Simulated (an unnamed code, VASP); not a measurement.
# Two plane-wave programs on TiSn

The input POSCAR:

```
TiSn
1.0
    0.0000000000      2.8005500000      2.8005500000
    2.8005500000      0.0000000000      2.8005500000
    2.8005500000      2.8005500000      0.0000000000
Ti Sn
1 1
Direct
    0.0000000000      0.0000000000      0.0000000000
    0.5000000000      0.5000000000      0.5000000000
```

INCAR.step1

```
SYSTEM = TiSn
ALGO     = Normal         ! electronic algorithm
EDIFF    = 1E-5           ! SCF threshold, eV
ENCUT    = 600            ! plane-wave cutoff, eV
GGA      = PE             ! functional
ISMEAR   = -1             ! smearing method
LASPH    = .TRUE.         ! aspherical terms in the spheres
LCHARG   = .FALSE.        ! write CHGCAR
LREAL    = .FALSE.        ! projectors in reciprocal space
LWAVE    = .TRUE.         ! write WAVECAR
NBANDS   = 20             ! bands
NELM     = 60             ! most SCF steps
PREC     = Accurate       ! precision mode
SIGMA    = 0.05           ! smearing width, eV
```

Contents of INCAR.step2:

```
SYSTEM = TiSn
AEXX     = 0.25           ! exact-exchange fraction
ALGO     = Normal         ! electronic algorithm
EDIFF    = 1E-6           ! SCF threshold, eV
EDIFFG   = -0.01          ! ionic threshold
ENCUT    = 600            ! plane-wave cutoff, eV
GGA      = PS             ! functional
IBRION   = 2              ! ionic algorithm
ISIF     = 3              ! what is computed and relaxed
ISMEAR   = -1             ! smearing method
ISTART   = 1            
LASPH    = .TRUE.         ! aspherical terms in the spheres
LCHARG   = .FALSE.        ! write CHGCAR
LHFCALC  = .TRUE.         ! exact exchange
LREAL    = .FALSE.        ! projectors in reciprocal space
LWAVE    = .FALSE.        ! write WAVECAR
NELM     = 60             ! most SCF steps
NSW      = 60             ! ionic steps
PREC     = Accurate       ! precision mode
PRECFOCK = Normal       
SIGMA    = 0.05           ! smearing width, eV
```

KPOINTS

```
k-points
0
G
  4 4 4
  0 0 0
```

The input input:

```
crystal:
  lattice:
    - [0.0, 2.80055, 2.80055]
    - [2.80055, 0.0, 2.80055]
    - [2.80055, 2.80055, 0.0]
  atoms:
    - { symbol: Ti, position: [0.0, 0.0, 0.0] }
    - { symbol: Sn, position: [0.5, 0.5, 0.5] }
hamiltonian:
  xc: { exchange: pbesol, correlation: pbesol, exx: { coeff: 0.25 } }
  pseudopotentials: { kind: paw }
kpoints:
  mp_grid: { grid: [4, 4, 4] }
scf:
  occupations: { method: fermi_dirac, width: 0.05 }
output:
  forces: true
  stress: true
  eigenvalues: true
  write_density: true
  write_potential: true
  elf: true
  volumetric_format: npy
relax:
  f_tol: 0.01
  max_steps: 40
  cell: { stress_tol: 0.05 }
```

Alike in both runs: task relaxation of cell and atoms; functional PBEsol-based global hybrid with a share of 0.25 of exact exchange; k mesh 4 × 4 × 4; occupations fermi-dirac, width 0.05 eV; no spin polarisation.

```csv
,VASP,unnamed code
version,VASP 6.6.1,unnamed code
potentials or method,"VASP PAW PBE potentials, release 64 (Ti_sv, Sn_d)",unnamed-code PAW
plane-wave cutoff (eV),600,420
valence electrons in the cell,26,26
```

|  | VASP | unnamed code | unnamed code less VASP |
| --- | --- | --- | --- |
| gap on the k mesh at the Fermi level, each at its own relaxed structure (eV) | none | none | - |
| relaxed volume (Å³/atom) | 20.62 | 20.62 | -0.003 |
| relaxed length of the cell vector where the two differ most in proportion (Å) | 3.878 | 3.878 | -0.0002 |

VASP's potentials were made for PBE, not for PBEsol-based global hybrid. A gap of «none» marks a metal or a gap that the smearing closes.

The k mesh is coarse, so the values compare programs but aren't converged. Noted on the unnamed code's run: the plane-wave basis is chosen anew once the cell has moved, so the energies of steps on either side of that aren't comparable.

Cost of the runs:

- unnamed code: 31 s of wall time on 1 NVIDIA H100 GPU, with 2 threads of an AMD EPYC 7R13 (Zen 3).

Each run was timed once on a host shared with other jobs, which can slow it. The unnamed code's time covers its whole relaxation, of 6 steps. The unnamed code was a development build.
